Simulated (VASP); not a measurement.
# Pd (Fm-3m) in VASP: single point with PBEsol

Aim: the single point of Pd with PBEsol.

Program: VASP 6.6.1. These are calculated values, not measurements. Logs are shortened: lines on timing, memory, paths and dates and some standing lists are left out, and cuts for length are marked.

## Step 1: The cell of the first run

Symmetry: Fm-3m, No. 225, cubic system. The conventional cell has a = 3.917 Å, b = 3.917 Å, c = 3.917 Å, α = 90.00°, β = 90.00°, γ = 90.00°. Within 3.7 Å of Pd (site symmetry m-3m) lie 12 Pd at 2.77 Å.

## Step 2: Single point, PBEsol, collinear spin

INCAR

```
PREC = Accurate
ENCUT = 500
EDIFF = 1E-6
ISMEAR = 0
SIGMA = 0.1
LREAL = False
LASPH = True
NELM = 200
ALGO = Normal
ISIF = 2
LWAVE = False
LCHARG = False
ISPIN = 2
MAGMOM = 1
LORBIT = 11
LMAXMIX = 4
GGA = PS
NBANDS = 15
GGA_COMPAT = False
```

KPOINTS

```
Automatic mesh
0
Gamma
  8 8 8
```

POSCAR

```
Pd
1.0
    0.0000000000      1.9586507875      1.9586507875
    1.9586507875      0.0000000000      1.9586507875
    1.9586507875      1.9586507875      0.0000000000
Pd
1
Direct
    0.0000000000      0.0000000000      0.0000000000
```

Potentials or basis: VASP PAW PBE potentials, release 64 (Pd).

Launch:

```sh
$ cat potpaw_PBE.64/Pd/POTCAR > POTCAR
$ mpirun -np 1 vasp_std > vasp.out
```

OUTCAR:

```text
PREC = Accurate
   ENCUT = 500
   EDIFF = 1E-6
   ISMEAR = 0
   LREAL = False
   LASPH = True
   NELM = 200
   ISIF = 2
   ISPIN = 2
   LORBIT = 11
   GGA = PS

 ion  position               nearest neighbor table
   1  0.000  0.000  0.000-

  LATTYP: Found a face centered cubic cell.
 ALAT       =     3.9173015750

  Lattice vectors:

 A1 = (   0.0000000000,   1.9586507875,   1.9586507875)
 A2 = (   1.9586507875,   0.0000000000,   1.9586507875)
 A3 = (   1.9586507875,   1.9586507875,   0.0000000000)

Analysis of symmetry for initial positions (statically):
=====================================================================
 Subroutine PRICEL returns:
 Original cell was already a primitive cell.

 Routine SETGRP: Setting up the symmetry group for a
 face centered cubic supercell.

 Subroutine GETGRP returns: Found 48 space group operations
 (whereof 48 operations were pure point group operations)
 out of a pool of 48 trial point group operations.

The static configuration has the point symmetry O_h .

Analysis of symmetry for dynamics (positions and initial velocities):
=====================================================================
 Subroutine PRICEL returns:
 Original cell was already a primitive cell.

 Routine SETGRP: Setting up the symmetry group for a
 face centered cubic supercell.

 Subroutine GETGRP returns: Found 48 space group operations
 (whereof 48 operations were pure point group operations)
 out of a pool of 48 trial point group operations.

The dynamic configuration has the point symmetry O_h .

Analysis of structural, dynamic, and magnetic symmetry:
=====================================================================
 Subroutine PRICEL returns:
 Original cell was already a primitive cell.

 Routine SETGRP: Setting up the symmetry group for a
 face centered cubic supercell.

 Subroutine GETGRP returns: Found 48 space group operations
 (whereof 48 operations were pure point group operations)
 out of a pool of 48 trial point group operations.

The overall configuration has the point symmetry O_h .

 Subroutine INISYM returns: Found 48 space group operations
 (whereof 48 operations are pure point group operations),
 and found     1 'primitive' translations

----------------------------------------------------------------------------------------

                                     Primitive cell

  volume of cell :      15.0280

  direct lattice vectors                    reciprocal lattice vectors
     0.000000000  1.958650788  1.958650788    -0.255277767  0.255277767  0.255277767
     1.958650788  0.000000000  1.958650788     0.255277767 -0.255277767  0.255277767
     1.958650788  1.958650788  0.000000000     0.255277767  0.255277767 -0.255277767

  length of vectors
     2.769950508  2.769950508  2.769950508     0.442154063  0.442154063  0.442154063

  position of ions in fractional coordinates (direct lattice)
     0.000000000  0.000000000  0.000000000

  ion indices of the primitive-cell ions
   primitive index   ion index
                 1           1

----------------------------------------------------------------------------------------

 KPOINTS: Automatic mesh

Automatic generation of k-mesh.
 Grid dimensions read from file:
 generate k-points for:    8    8    8

 Generating k-lattice:

  Cartesian coordinates                     Fractional coordinates (reciprocal lattice)
    -0.031909721  0.031909721  0.031909721     0.125000000  0.000000000  0.000000000
     0.031909721 -0.031909721  0.031909721     0.000000000  0.125000000  0.000000000
     0.031909721  0.031909721 -0.031909721     0.000000000  0.000000000  0.125000000

  Length of vectors
     0.055269258  0.055269258  0.055269258

  Shift w.r.t. Gamma in fractional coordinates (k-lattice)
     0.000000000  0.000000000  0.000000000

 Subroutine IBZKPT returns following result:
 ===========================================

 Found     29 irreducible k-points:

 Following reciprocal coordinates:
            Coordinates               Weight
  0.000000  0.000000  0.000000      1.000000
  0.125000  0.000000  0.000000      8.000000
  0.250000  0.000000  0.000000      8.000000
  0.375000  0.000000  0.000000      8.000000
  0.500000  0.000000  0.000000      4.000000
  0.125000  0.125000  0.000000      6.000000
[... 16 lines left out ...]
  0.500000  0.250000  0.125000     48.000000
 -0.375000  0.250000  0.125000     24.000000
 [... further k-points ...]
   k-points           NKPTS =     29   k-points in BZ     NKDIM =     29   number of bands    NBANDS=     15
   number of dos      NEDOS =    301   number of ions     NIONS =      1
   total plane-waves  NPLWV =   8000
   dimension x,y,z NGX =    20 NGY =   20 NGZ =   20
   dimension x,y,z NGXF=    40 NGYF=   40 NGZF=   40
   ions per type =               1
   NGX,Y,Z   is equivalent  to a cutoff of  12.00, 12.00, 12.00 a.u.
   NGXF,Y,Z  is equivalent  to a cutoff of  24.01, 24.01, 24.01 a.u.
 SYSTEM =  unknown system
   PREC   = accura    normal or accurate (medium, high low for compatibility)
   ISTART =      0    job   : 0-new  1-cont  2-samecut
   ICHARG =      2    charge: 1-file 2-atom 10-const
   ISPIN  =      2    spin polarized calculation?
   LNONCOLLINEAR =      F non collinear calculations
   LSORBIT =      F    spin-orbit coupling
   LASPH  =      T    aspherical Exc in radial PAW
   ENCUT  =  500.0 eV  36.75 Ry    6.06 a.u.   5.05  5.05  5.05*2*pi/ulx,y,z
   NELM   =    200;   NELMIN=  2; NELMDL= -5     # of ELM steps
   EDIFF  = 0.1E-05   stopping-criterion for ELM
   LREAL  =      F    real-space projection
   EDIFFG = 0.1E-04   stopping-criterion for IOM
   NSW    =      0    number of steps for IOM
   IBRION =     -1    ionic relax: 0-MD 1-quasi-New 2-CG
   NFREE  =      0    steps in history (QN), initial steepest desc. (CG)
   ISIF   =      2    stress and relaxation
   ISYM   =      2    0-nonsym 1-usesym 2-fastsym
   POTIM  = 0.5000    time-step for ionic-motion
   TEBEG  =    0.0;   TEEND  =   0.0 temperature during run
   PSTRESS=    0.0 pullay stress
   NELECT =      10.0000    total number of electrons
   NUPDOWN=      -1.0000    fix difference up-down
   EMIN   =  10.00;   EMAX   =-10.00  energy-range for DOS
   EFERMI =   0.00;   METHOD = LEGACY
   ISMEAR =     0;   SIGMA  =   0.10  broadening in eV -4-tet -1-fermi 0-gaus
   EFERMI_NEDOS =   21; number of points for ismear=-14 and -15
   IALGO  =     38    algorithm
   IMIX   =      4    mixing-type and parameters
     AMIX     =   0.40;   BMIX     =  1.00
     AMIX_MAG =   1.60;   BMIX_MAG =  1.00
  volume/ion in A,a.u.               =      15.03       101.41
  Fermi-wavevector in a.u.,A,eV,Ry     =   1.429249  2.700889 27.793328  2.042752
  Thomas-Fermi vector in A             =   2.549223
   LORBIT       =     11    0 simple, 1 ext, 2 COOP (PROOUT), +10 PAW based schemes
   GGA     = PS    functional components
   LHFCALC =     F    Hartree Fock is set to
   AEXX    =    0.0000 exact exchange contribution
   IVDW    =     0    specifies the selected vdW correction
   LEPSILON=     F    determine dielectric tensor
   LRPA    =     F    only Hartree local field effects (RPA)
 spin polarized calculation
 Gauss-broadening in eV      SIGMA  =   0.10
  energy-cutoff  :      500.00
  volume of cell :       15.03
 maximum number of plane-waves:       392
   NGX = 11   NGY = 11   NGZ = 11

 number of electron      10.0000000 magnetization       1.0000000

 number of electron       9.9999995 magnetization       0.0186651

 number of electron       9.9999995 magnetization      -0.0062605

 Free energy of the ion-electron system (eV)
  ---------------------------------------------------
  ext. energy  EPLUGINS =         0.00000000
  ---------------------------------------------------
  free energy    TOTEN  =        -5.93343965 eV

  energy without entropy =       -5.92118745  energy(sigma->0) =       -5.92731355

 E-fermi :   9.4124     XC(G=0): -13.2586

 val. band max:        9.4120246101   @ k =   0.5000   0.2500   0.0000
 cond. band min:       9.4170762788   @ k =   0.5000   0.2500   0.0000
 fundamental gap:      0.0050516687
 Fermi energy:         9.4123798544

 spin component 1

 k-point     1 :       0.0000    0.0000    0.0000
  band No.  band energies     occupation
      1       2.2131      1.00000
      2       6.5756      1.00000
      3       6.5756      1.00000
      4       6.5756      1.00000
      5       8.1552      1.00000
      6       8.1552      1.00000
      7      26.4257      0.00000
      8      31.0827      0.00000
      9      31.0827      0.00000
     10      31.0827      0.00000
     11      35.5445      0.00000
     12      36.4367      0.00000
     13      39.4752      0.00000
     14      39.4752      0.00000
     15      39.4752      0.00000

 k-point     2 :       0.1250    0.0000    0.0000
  band No.  band energies     occupation
      1       2.7531      1.00000
      2       6.4087      1.00000
      3       6.7443      1.00000
      4       6.7443      1.00000
      5       8.0902      1.00000
      6       8.0902      1.00000
      7      26.8194      0.00000
      8      28.4037      0.00000
      9      31.6733      0.00000
     10      31.6733      0.00000
     11      35.6782      0.00000
     12      36.1601      0.00000
     13      38.0643      0.00000
     14      38.0643      0.00000
     15      40.4305      0.00000
[... 365 lines left out ...]
      3       6.3717      1.00000
      4       7.6496      1.00000
      5       8.8386      1.00000
      6      11.7293      0.00000
      7      19.8114      0.00000
      8      24.2227      0.00000
      9      26.4166      0.00000
     10      31.1706      0.00000
     11      34.8607      0.00000
     12      35.6840      0.00000
     13      39.0343      0.00000
     14      39.9886      0.00000
     15      43.2887      0.00000

 k-point    24 :      -0.3750    0.2500    0.1250
  band No.  band energies     occupation
      1       5.0582      1.00000
      2       5.8005      1.00000
      3       6.9457      1.00000
      4       7.4253      1.00000
      5       9.1975      0.99882
      6      14.0655      0.00000
      7      16.5124      0.00000
      8      24.7799      0.00000
      9      25.0212      0.00000
     10      30.2687      0.00000
     11      35.6379      0.00000
     12      35.9557      0.00000
     13      39.4739      0.00000
     14      42.5250      0.00000
     15      43.1665      0.00000

 [... further k-points ...]

 spin component 2

 k-point     1 :       0.0000    0.0000    0.0000
  band No.  band energies     occupation
      1       2.2125      1.00000
      2       6.5709      1.00000
      3       6.5709      1.00000
      4       6.5709      1.00000
      5       8.1512      1.00000
      6       8.1512      1.00000
      7      26.4253      0.00000
      8      31.0824      0.00000
      9      31.0824      0.00000
     10      31.0824      0.00000
     11      35.5375      0.00000
     12      36.4355      0.00000
     13      39.4739      0.00000
     14      39.4739      0.00000
     15      39.4739      0.00000

 k-point     2 :       0.1250    0.0000    0.0000
  band No.  band energies     occupation
      1       2.7525      1.00000
      2       6.4042      1.00000
      3       6.7395      1.00000
      4       6.7395      1.00000
      5       8.0862      1.00000
      6       8.0862      1.00000
      7      26.8187      0.00000
      8      28.4033      0.00000
      9      31.6729      0.00000
     10      31.6729      0.00000
     11      35.6699      0.00000
     12      36.1590      0.00000
     13      38.0628      0.00000
     14      38.0628      0.00000
     15      40.4302      0.00000
[... 365 lines left out ...]
      3       6.3680      1.00000
      4       7.6455      1.00000
      5       8.8338      1.00000
      6      11.7262      0.00000
      7      19.8096      0.00000
      8      24.2214      0.00000
      9      26.4156      0.00000
     10      31.1696      0.00000
     11      34.8598      0.00000
     12      35.6757      0.00000
     13      39.0333      0.00000
     14      39.9872      0.00000
     15      43.2852      0.00000

 k-point    24 :      -0.3750    0.2500    0.1250
  band No.  band energies     occupation
      1       5.0547      1.00000
      2       5.7972      1.00000
      3       6.9420      1.00000
      4       7.4213      1.00000
      5       9.1924      0.99907
      6      14.0636      0.00000
      7      16.5097      0.00000
      8      24.7789      0.00000
      9      25.0198      0.00000
     10      30.2679      0.00000
     11      35.6309      0.00000
     12      35.9535      0.00000
     13      39.4731      0.00000
     14      42.5215      0.00000
     15      43.1622      0.00000

 [... further k-points ...]
[... 5 lines left out ...]
  --------------------------------------------------------------------------------------
  -------------------------------------------------------------------------------------
  Total       -0.5077828     -0.5077828     -0.5077828     -0.0000000      0.0000000      0.0000000
  in kB      -54.1361687    -54.1361687    -54.1361687     -0.0000000      0.0000000      0.0000000
  external PRESSURE =     -54.1361687 kB  Pullay stress =       0.0000000 kB

 VOLUME and BASIS-vectors are now :
 -----------------------------------------------------------------------------
  energy-cutoff  :      500.00
  volume of cell :       15.03
      direct lattice vectors                 reciprocal lattice vectors
     0.000000000  1.958650788  1.958650788    -0.255277767  0.255277767  0.255277767
     1.958650788  0.000000000  1.958650788     0.255277767 -0.255277767  0.255277767
     1.958650788  1.958650788  0.000000000     0.255277767  0.255277767 -0.255277767

 POSITION                                       TOTAL-FORCE (eV/Angst)
 -----------------------------------------------------------------------------------
      0.00000      0.00000      0.00000        -0.000000     -0.000000     -0.000000
 -----------------------------------------------------------------------------------
    total drift:                                0.000000     -0.000000      0.000000

  FREE ENERGIE OF THE ION-ELECTRON SYSTEM (eV)
  ---------------------------------------------------
  free  energy   TOTEN  =        -5.9334396515 eV

  energy  without entropy=       -5.9211874510  energy(sigma->0) =       -5.92731355

 total charge

# of ion       s       p       d       tot
------------------------------------------
    1        0.466   0.458   8.467   9.391

 magnetization (x)

# of ion       s       p       d       tot
------------------------------------------
    1        0.000   0.000  -0.006  -0.006
```

Run time: 19 s. Hardware: 1 thread of Intel Xeon 8481C, shared host; peak memory 0.13 GiB.

What came out:

* Free energy: -5.9334 eV
* Pressure: -5.4 GPa
* Band gap on the k mesh: zero (filled and empty bands overlap)
* Net moment: -0.01 μB per cell
* Valence electrons inside the program's atomic spheres: Pd 9.39

Levels at points of the mesh, in eV from the Fermi level:
Spin up:
```tsv
k point	band 1	band 2	band 3	band 4	band 5	band 6	band 7	band 8	band 9	band 10
(0.00, 0.00, 0.00)	-7.20	-2.84	-2.84	-2.84	-1.26	-1.26	17.01	21.67	21.67	21.67
(0.50, 0.00, 0.00)	-5.28	-2.88	-2.88	-0.08	-0.08	0.86	7.04	16.36	20.73	20.73
(0.50, 0.50, 0.00)	-5.35	-5.06	-0.11	0.22	0.22	3.15	10.43	12.91	12.91	21.11
```
Spin down:
```
           k point  band 3  band 4  band 5  band 6  band 7  band 8
(0.00, 0.00, 0.00)   -2.84   -2.84   -1.26   -1.26   17.01   21.67
(0.50, 0.00, 0.00)   -2.89   -0.09   -0.09    0.86    7.03   16.36
(0.50, 0.50, 0.00)   -0.11    0.22    0.22    3.15   10.43   12.91
```

Caveat: the cell stands under tension; the PAW data sets were made with another functional, which shifts forces and pressure a little.
